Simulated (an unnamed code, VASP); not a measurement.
**Two plane-wave programs on As**

```
As
1.0
     1.88080    1.08588    3.51406
    -1.88080    1.08588    3.51406
     0.00000   -2.17176    3.51406
As
2
Direct
  0.22600 0.22600 0.22600
  0.77400 0.77400 0.77400
```

Alike in both runs: task single point; functional LDA; k mesh 14 × 14 × 14; occupations gaussian, width 0.02 eV; no spin polarisation.

|  | VASP | unnamed code |
| --- | --- | --- |
| version | VASP 6.6.1 | unnamed code |
| potentials or method | VASP PAW LDA potentials, release 64 (As_d) | scalar-relativistic, plane waves, PAW |
| plane-wave cutoff (eV) | 510 | 600 |
| valence electrons in the cell | 30 | 30 |

|  | VASP | unnamed code | unnamed code less VASP |
| --- | --- | --- | --- |
| gap on the k mesh at the Fermi level (eV) | none | none | - |
| pressure (GPa) | -1.0 | -1.3 | -0.28 |
| traceless stress, the component that is largest in VASP (GPa) | -0.44 | -0.37 | +0.071 |
| rms of the force components (eV/Å) | 0.169 | 0.148 | -0.0208 |

LDA's correlation is that of Perdew and Zunger in VASP and of Perdew and Wang (1992) in the unnamed code. Atom by atom the forces differ by 0.021 eV/Å (rms over components). A gap of «none» marks a metal or a gap that the smearing closes. The unnamed code's warnings: stress scf threshold loose.

Time and hardware:

|  | VASP | unnamed code |
| --- | --- | --- |
| wall time | not given | 17 s |
| run on | 1 core | 2 threads |
| processor | Intel Xeon Platinum 8259CL (Skylake/Cascade Lake) | AMD EPYC 7R43 (Zen 3) |
| launch command | `mpirun -np 1 vasp_std > vasp.out` | `dft run input.yaml --threads 2 --pin off --max-ram 4096MiB --backend cpu --events-out ev --progress --plain --runs-dir out` |

Each time is that of a single run on a host shared with other jobs, which can slow it. A time includes anything else that the run computed. The unnamed code was a development build.
